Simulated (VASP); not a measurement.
# Fe (Im-3m) in VASP: settings compared

The runs below take Fe through single point, with LDA, PBE.

Program: VASP 6.6.1. These are calculated values, not measurements. Logs are shortened: lines on timing, memory, paths and dates and some standing lists are left out, and cuts for length are marked.

**1. The cell of the first run**

Symmetry: Im-3m, No. 229, cubic system. The conventional cell has a = 2.866 Å, b = 2.866 Å, c = 2.866 Å, α = 90.00°, β = 90.00°, γ = 90.00°. Within 3.3 Å of Fe (site symmetry m-3m) lie 14 Fe at 2.48 to 2.87 Å.

**2. Single point, LDA**

INCAR

```
PREC = Accurate ; ENCUT = 600
EDIFF = 1E-6 ; ISMEAR = -1
SIGMA = 0.1 ; LREAL = False
LASPH = True ; NELM = 120
ALGO = Normal ; ISIF = 2
LWAVE = False ; LCHARG = False
GGA = CA ; NBANDS = 10
GGA_COMPAT = False
```

KPOINTS

```
Automatic mesh
0
Gamma
  12 12 12
```

POSCAR

```
Fe
1.0
   -1.4330000000      1.4330000000      1.4330000000
    1.4330000000     -1.4330000000      1.4330000000
    1.4330000000      1.4330000000     -1.4330000000
Fe
1
Direct
    0.0000000000      0.0000000000      0.0000000000
```

Potentials or basis: VASP PAW LDA potentials, release 64 (Fe).

Command:

```
$ cat potpaw_LDA.64/Fe/POTCAR > POTCAR
$ mpirun -np 1 vasp_std > vasp.out
```

OUTCAR:

```text
PREC = Accurate
   ENCUT = 600
   EDIFF = 1E-6
   ISMEAR = -1
   LREAL = False
   LASPH = True
   NELM = 120
   ISIF = 2
   GGA = CA

 ion  position               nearest neighbor table
   1  0.000  0.000  0.000-

  LATTYP: Found a body centered cubic cell.
 ALAT       =     2.8660000000

  Lattice vectors:

 A1 = (  -1.4330000000,   1.4330000000,   1.4330000000)
 A2 = (   1.4330000000,  -1.4330000000,   1.4330000000)
 A3 = (   1.4330000000,   1.4330000000,  -1.4330000000)

Analysis of symmetry for initial positions (statically):
=====================================================================
 Subroutine PRICEL returns:
 Original cell was already a primitive cell.

 Routine SETGRP: Setting up the symmetry group for a
 body centered cubic supercell.

 Subroutine GETGRP returns: Found 48 space group operations
 (whereof 48 operations were pure point group operations)
 out of a pool of 48 trial point group operations.

The static configuration has the point symmetry O_h .

Analysis of symmetry for dynamics (positions and initial velocities):
=====================================================================
 Subroutine PRICEL returns:
 Original cell was already a primitive cell.

 Routine SETGRP: Setting up the symmetry group for a
 body centered cubic supercell.

 Subroutine GETGRP returns: Found 48 space group operations
 (whereof 48 operations were pure point group operations)
 out of a pool of 48 trial point group operations.

The dynamic configuration has the point symmetry O_h .

 Subroutine INISYM returns: Found 48 space group operations
 (whereof 48 operations are pure point group operations),
 and found     1 'primitive' translations

----------------------------------------------------------------------------------------

                                     Primitive cell

  volume of cell :      11.7706

  direct lattice vectors                    reciprocal lattice vectors
    -1.433000000  1.433000000  1.433000000     0.000000000  0.348918353  0.348918353
     1.433000000 -1.433000000  1.433000000     0.348918353  0.000000000  0.348918353
     1.433000000  1.433000000 -1.433000000     0.348918353  0.348918353  0.000000000

  length of vectors
     2.482028807  2.482028807  2.482028807     0.493445067  0.493445067  0.493445067

  position of ions in fractional coordinates (direct lattice)
     0.000000000  0.000000000  0.000000000

  ion indices of the primitive-cell ions
   primitive index   ion index
                 1           1

----------------------------------------------------------------------------------------

 KPOINTS: Automatic mesh

Automatic generation of k-mesh.
 Grid dimensions read from file:
 generate k-points for:   12   12   12

 Generating k-lattice:

  Cartesian coordinates                     Fractional coordinates (reciprocal lattice)
     0.000000000  0.029076529  0.029076529     0.083333333  0.000000000  0.000000000
     0.029076529  0.000000000  0.029076529     0.000000000  0.083333333  0.000000000
     0.029076529  0.029076529  0.000000000     0.000000000  0.000000000  0.083333333

  Length of vectors
     0.041120422  0.041120422  0.041120422

  Shift w.r.t. Gamma in fractional coordinates (k-lattice)
     0.000000000  0.000000000  0.000000000

 Subroutine IBZKPT returns following result:
 ===========================================

 Found     72 irreducible k-points:

 Following reciprocal coordinates:
            Coordinates               Weight
  0.000000  0.000000  0.000000      1.000000
  0.083333  0.000000  0.000000     12.000000
  0.166667  0.000000  0.000000     12.000000
  0.250000  0.000000  0.000000     12.000000
  0.333333  0.000000  0.000000     12.000000
  0.416667  0.000000  0.000000     12.000000
[... 16 lines left out ...]
  0.333333  0.083333  0.083333     24.000000
  0.416667  0.083333  0.083333     12.000000
 [... further k-points ...]
   k-points           NKPTS =     72   k-points in BZ     NKDIM =     72   number of bands    NBANDS=     10
   number of dos      NEDOS =    301   number of ions     NIONS =      1
   total plane-waves  NPLWV =   8000
   dimension x,y,z NGX =    20 NGY =   20 NGZ =   20
   dimension x,y,z NGXF=    40 NGYF=   40 NGZF=   40
   ions per type =               1
   NGX,Y,Z   is equivalent  to a cutoff of  13.40, 13.40, 13.40 a.u.
   NGXF,Y,Z  is equivalent  to a cutoff of  26.79, 26.79, 26.79 a.u.
 SYSTEM =  unknown system
   PREC   = accura    normal or accurate (medium, high low for compatibility)
   ISTART =      0    job   : 0-new  1-cont  2-samecut
   ICHARG =      2    charge: 1-file 2-atom 10-const
   ISPIN  =      1    spin polarized calculation?
   LNONCOLLINEAR =      F non collinear calculations
   LSORBIT =      F    spin-orbit coupling
   LASPH  =      T    aspherical Exc in radial PAW
   ENCUT  =  600.0 eV  44.10 Ry    6.64 a.u.   4.96  4.96  4.96*2*pi/ulx,y,z
   NELM   =    120;   NELMIN=  2; NELMDL= -5     # of ELM steps
   EDIFF  = 0.1E-05   stopping-criterion for ELM
   LREAL  =      F    real-space projection
   EDIFFG = 0.1E-04   stopping-criterion for IOM
   NSW    =      0    number of steps for IOM
   IBRION =     -1    ionic relax: 0-MD 1-quasi-New 2-CG
   NFREE  =      0    steps in history (QN), initial steepest desc. (CG)
   ISIF   =      2    stress and relaxation
   ISYM   =      2    0-nonsym 1-usesym 2-fastsym
   POTIM  = 0.5000    time-step for ionic-motion
   TEBEG  =    0.0;   TEEND  =   0.0 temperature during run
   PSTRESS=    0.0 pullay stress
   NELECT =       8.0000    total number of electrons
   NUPDOWN=      -1.0000    fix difference up-down
   EMIN   =  10.00;   EMAX   =-10.00  energy-range for DOS
   EFERMI =   0.00;   METHOD = LEGACY
   ISMEAR =    -1;   SIGMA  =   0.10  broadening in eV -4-tet -1-fermi 0-gaus
   EFERMI_NEDOS =   21; number of points for ismear=-14 and -15
   IALGO  =     38    algorithm
   IMIX   =      4    mixing-type and parameters
     AMIX     =   0.40;   BMIX     =  1.00
     AMIX_MAG =   1.60;   BMIX_MAG =  1.00
  volume/ion in A,a.u.               =      11.77        79.43
  Fermi-wavevector in a.u.,A,eV,Ry     =   1.439368  2.720012 28.188298  2.071781
  Thomas-Fermi vector in A             =   2.558232
   LORBIT       =      0    0 simple, 1 ext, 2 COOP (PROOUT), +10 PAW based schemes
   GGA     = CA    functional components
   LHFCALC =     F    Hartree Fock is set to
   AEXX    =    0.0000 exact exchange contribution
   IVDW    =     0    specifies the selected vdW correction
   LEPSILON=     F    determine dielectric tensor
   LRPA    =     F    only Hartree local field effects (RPA)
 non-spin polarized calculation
  energy-cutoff  :      600.00
  volume of cell :       11.77
 maximum number of plane-waves:       420
   NGX =  9   NGY =  9   NGZ =  9

 number of electron       7.9999998 magnetization

 Free energy of the ion-electron system (eV)
  ---------------------------------------------------
  ext. energy  EPLUGINS =         0.00000000
  ---------------------------------------------------
  free energy    TOTEN  =        -8.75734085 eV

  energy without entropy =       -8.63339654  energy(sigma->0) =       -8.69536870

 E-fermi :   5.3261     XC(G=0): -13.2517

 val. band max:        5.3197384082   @ k =   0.1667   0.0000   0.0000
 cond. band min:       5.3286814344   @ k =   0.0833   0.0833   0.0000
 fundamental gap:      0.0089430263
 Fermi energy:         5.3260638608

 k-point     1 :       0.0000    0.0000    0.0000
  band No.  band energies     occupation
      1      -2.8357      2.00000
      2       3.8159      2.00000
      3       3.8159      2.00000
      4       3.8159      2.00000
      5       5.2908      1.17428
      6       5.2908      1.17428
      7      29.9205      0.00000
      8      29.9205      0.00000
      9      29.9205      0.00000
     10      34.9324      0.00000

 k-point     2 :       0.0833    0.0000    0.0000
  band No.  band energies     occupation
      1      -2.5565      2.00000
      2       3.7369      2.00000
      3       3.8056      2.00000
      4       3.9681      2.00000
      5       5.2126      1.51329
      6       5.2973      1.14274
      7      28.2171      0.00000
      8      29.4892      0.00000
      9      29.7296      0.00000
     10      34.0278      0.00000

 k-point     3 :       0.1667    0.0000    0.0000
  band No.  band energies     occupation
      1      -1.7559      2.00000
      2       3.5253      2.00000
      3       3.7369      2.00000
      4       4.3997      1.99981
      5       5.0797      1.84315
      6       5.3197      1.03162
      7      24.7806      0.00000
      8      28.0328      0.00000
      9      29.3310      0.00000
     10      31.4430      0.00000

 k-point     4 :       0.2500    0.0000    0.0000
  band No.  band energies     occupation
      1      -0.5842      2.00000
      2       3.2460      2.00000
      3       3.6352      2.00000
      4       5.0321      1.89955
      5       5.0638      1.86467
      6       5.3620      0.82216
      7      20.9670      0.00000
      8      26.2346      0.00000
      9      28.9511      0.00000
     10      28.9554      0.00000

 k-point     5 :       0.3333    0.0000    0.0000
  band No.  band energies     occupation
      1       0.5310      2.00000
      2       2.9770      2.00000
      3       3.9132      2.00000
      4       5.1661      1.66399
      5       5.4184      0.56860
      6       5.7259      0.03604
      7      17.3121      0.00000
      8      24.7207      0.00000
      9      26.9227      0.00000
     10      28.6751      0.00000

 k-point     6 :       0.4167    0.0000    0.0000
  band No.  band energies     occupation
      1       1.0197      2.00000
      2       2.7860      2.00000
      3       4.9607      1.94949
      4       5.3313      0.97378
      5       5.4692      0.38587
      6       6.2836      0.00014
      7      14.2627      0.00000
      8      23.7370      0.00000
      9      25.5563      0.00000
     10      28.5141      0.00000
[... 183 lines left out ...]
 k-point    21 :       0.1667    0.0833    0.0833
  band No.  band energies     occupation
      1      -0.1103      2.00000
      2       3.1404      2.00000
      3       3.2437      2.00000
      4       5.1685      1.65727
      5       5.3293      0.98398
      6       5.6214      0.09919
      7      21.2115      0.00000
      8      23.1477      0.00000
      9      25.1910      0.00000
     10      32.0291      0.00000

 k-point    22 :       0.2500    0.0833    0.0833
  band No.  band energies     occupation
      1       0.9900      2.00000
      2       2.8861      2.00000
      3       3.3323      2.00000
      4       5.2228      1.47490
      5       5.4199      0.56252
      6       6.5516      0.00001
      7      17.6067      0.00000
      8      21.9720      0.00000
      9      23.5275      0.00000
     10      31.9027      0.00000

 k-point    23 :       0.3333    0.0833    0.0833
  band No.  band energies     occupation
      1       1.4246      2.00000
      2       2.7172      2.00000
      3       4.0395      1.99999
      4       5.2996      1.13147
      5       5.4785      0.35759
      6       7.6415      0.00000
      7      14.4765      0.00000
      8      21.2125      0.00000
      9      22.4808      0.00000
     10      31.6519      0.00000

 k-point    24 :       0.4167    0.0833    0.0833
  band No.  band energies     occupation
      1       1.4671      2.00000
      2       2.6583      2.00000
      3       4.4943      1.99951
      4       5.3296      0.98240
      5       5.4992      0.30077
      6       8.4093      0.00000
      7      12.9261      0.00000
      8      20.9492      0.00000
      9      22.1112      0.00000
     10      31.5513      0.00000

 [... further k-points ...]

------------------------ aborting loop because EDIFF is reached ----------------------------------------

  FORCE on cell =-STRESS in cart. coord.  units (eV):
  Direction    XX          YY          ZZ          XY          YZ          ZX
  --------------------------------------------------------------------------------------
  -------------------------------------------------------------------------------------
  Total       -2.7734749     -2.7734749     -2.7734749      0.0000000      0.0000000     -0.0000000
  in kB     -377.5167859   -377.5167859   -377.5167859      0.0000000      0.0000000     -0.0000000
  external PRESSURE =    -377.5167859 kB  Pullay stress =       0.0000000 kB

 VOLUME and BASIS-vectors are now :
 -----------------------------------------------------------------------------
  energy-cutoff  :      600.00
  volume of cell :       11.77
      direct lattice vectors                 reciprocal lattice vectors
    -1.433000000  1.433000000  1.433000000     0.000000000  0.348918353  0.348918353
     1.433000000 -1.433000000  1.433000000     0.348918353  0.000000000  0.348918353
     1.433000000  1.433000000 -1.433000000     0.348918353  0.348918353  0.000000000

 POSITION                                       TOTAL-FORCE (eV/Angst)
 -----------------------------------------------------------------------------------
      0.00000      0.00000      0.00000         0.000000      0.000000      0.000000
 -----------------------------------------------------------------------------------
    total drift:                                0.000000     -0.000000      0.000000

  FREE ENERGIE OF THE ION-ELECTRON SYSTEM (eV)
  ---------------------------------------------------
  free  energy   TOTEN  =        -8.7573408515 eV

  energy  without entropy=       -8.6333965427  energy(sigma->0) =       -8.69536870
```

Run time: 7.5 s. Hardware: 1 thread of Intel Xeon Platinum 8259CL at 2.50GHz (Skylake/Cascade Lake), shared host; peak memory 0.12 GiB.

What came out:

```yaml
Free_energy: -8.7573 eV
Pressure: -37.8 GPa
Band_gap_on_the_k_mesh: zero (bands 4 and 5 overlap by 1.83 eV)
```

Levels at points of the mesh, in eV from the Fermi level:
```tsv
k point	band 1	band 2	band 3	band 4	band 5	band 6	band 7	band 8	band 9
(0.00, 0.00, 0.00)	-8.16	-1.51	-1.51	-1.51	-0.04	-0.04	24.59	24.59	24.59
(0.50, 0.00, 0.00)	-4.23	-2.61	-0.06	0.16	0.58	1.17	7.53	18.07	19.74
(0.50, 0.50, 0.50)	-3.93	-3.93	0.91	0.91	0.91	9.73	9.73	9.73	15.72
```

Caveat: the cell stands under tension; the run has no spin polarisation. Spin polarisation is off, so any magnetic state and its effect on volume and gap are missing.

(Part 1 of 2 ends here.)
